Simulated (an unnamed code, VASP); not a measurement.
**WC: VASP beside the unnamed code**

```
CELL_PARAMETERS angstrom
2.89841 0.00000 0.00000
-1.44921 2.51010 0.00000
0.00000 0.00000 2.82761
ATOMIC_POSITIONS crystal
W 0.00130 0.00260 0.00000
C 0.64675 0.29349 0.50000
```

Change from the starting cell: mode 5 (621.9 1/cm) frozen in, largest displacement -0.100 Å.

Alike in both runs: task single point; functional PBEsol; k mesh 24 × 24 × 22; occupations gaussian, width 0.15 eV; no spin polarisation.

|  | VASP | unnamed code |
| --- | --- | --- |
| version | VASP 6.6.1 | unnamed code |
| potentials or method | VASP PAW PBE potentials, release 64 (W_sv, C) | scalar-relativistic, plane waves, PAW |
| plane-wave cutoff (eV) | 520 | 420 |
| valence electrons in the cell | 18 | 18 |

```tsv
	VASP	unnamed code	unnamed code less VASP
gap on the k mesh at the Fermi level (eV)	none	none	-
pressure (GPa)	3.0	1.7	-1.31
traceless stress, the component that is largest in VASP (GPa)	-5.16	-4.93	+0.235
rms of the force components (eV/Å)	0.909	0.905	-0.0044
```

VASP's potentials were made for PBE, not for PBEsol. Atom by atom the forces differ by 0.004 eV/Å (rms over components). A gap of «none» marks a metal or a gap that the smearing closes.

Spin-orbit coupling is off throughout.

Cost of the runs:

|  | VASP | unnamed code |
| --- | --- | --- |
| wall time | not given | 27 s |
| run on | 1 core | 2 threads |
| processor | AMD EPYC 7571 | Intel Xeon Platinum 8259CL (Skylake/Cascade Lake) |
| launch command | `mpirun -np 1 vasp_std > vasp.out` | `dft run input.yaml --threads 2 --pin off --max-ram 5120MiB --backend cpu --events-out ev --progress --plain --runs-dir out` |

Each time is that of a single run on a host shared with other jobs, which can slow it. A time includes anything else that the run computed. The unnamed code was a development build.
